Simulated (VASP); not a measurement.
HfTeS:

```
Hf Te S
1.0
     3.81538    0.00000    0.00000
    -1.90769    3.30422    0.00000
     0.00000    0.00000    6.60612
Hf Te S
1 1 1
Direct
  0.33333 0.66667 0.02986
  0.00000 0.00000 0.74743
  0.66667 0.33333 0.22271
```

- Program: VASP 6.6.1
- Task: relaxation of cell and atoms
- Functional: LDA
- Potentials or basis: VASP PAW LDA potentials, release 64 (Hf_pv, Te, S)
- Cutoff: 500 eV
- k mesh: 6 × 6 × 4
- Occupations: fermi-dirac, width 0.05 eV
- Spin: no spin polarisation

At the start: pressure -4.0 GPa; volume 27.76 Å³/atom.

How do energy, volume and symmetry change on relaxing?

Over 23 steps the energy falls by 38.9 meV/atom and the volume is 24.31 Å³/atom (-12.4 %); space group P3m1 (No. 156, to 0.1 Å) before and after.

Step by step:
| step | energy change (eV) | largest force (eV/Å) | pressure (GPa) | volume (Å³) |
| --- | --- | --- | --- | --- |
| 1 | 0.0000 | 0.3032 | -4.01 | 83.28 |
| 2 | -0.0053 | 1.0941 | 4.96 | 75.18 |
| 3 | -0.0638 | 0.5145 | 0.12 | 78.97 |
| 4 | -0.0818 | 0.3308 | 0.03 | 78.29 |
| 5 | -0.0832 | 0.3264 | 0.02 | 78.05 |
| 6 | -0.0894 | 0.0962 | -0.47 | 77.90 |
| 7 | -0.0901 | 0.0693 | -0.70 | 77.83 |
| 8 | -0.0943 | 0.2169 | 0.05 | 76.70 |
| 9 | -0.0948 | 0.2916 | 0.39 | 76.20 |
| 10 | -0.0985 | 0.2703 | 0.41 | 75.80 |
| 11 | -0.1078 | 0.2057 | 0.49 | 74.59 |
| 12 | -0.1147 | 0.1135 | 0.85 | 72.18 |
| 13 | -0.1132 | 0.1948 | -0.98 | 73.11 |
| 14 | -0.1162 | 0.0450 | 0.08 | 72.56 |
| 15 | -0.1164 | 0.0147 | 0.07 | 72.63 |
| 16 | -0.1164 | 0.0204 | 0.07 | 72.65 |
| 17 | -0.1165 | 0.0287 | -0.05 | 72.78 |
| 18 | -0.1165 | 0.0317 | -0.09 | 72.83 |
| 19 | -0.1165 | 0.0243 | -0.07 | 72.85 |
| 20 | -0.1166 | 0.0155 | -0.02 | 72.92 |
| 21 | -0.1166 | 0.0203 | -0.01 | 72.95 |
| 22 | -0.1166 | 0.0100 | 0.01 | 72.94 |
| 23 | -0.1166 | 0.0056 | 0.03 | 72.94 |

Final structure:
```xyz
3
Lattice="3.6818 0.0000 0.0000 -1.8409 3.1885 0.0000 0.0000 0.0000 6.2134" Properties=species:S:1:pos:R:3 pbc="T T T"
Hf    0.0000    2.1257    0.1978
Te    0.0000    0.0000    4.5065
S     1.8409    1.0628    1.5091
```

Cost: the LDA cell relaxation behind this (3 atoms in its input) took 4.9 min of wall time on one MPI rank of Intel Xeon 8481C. The command was `mpirun -np 1 vasp_std > vasp.out`. The host was shared, so the time is rough.
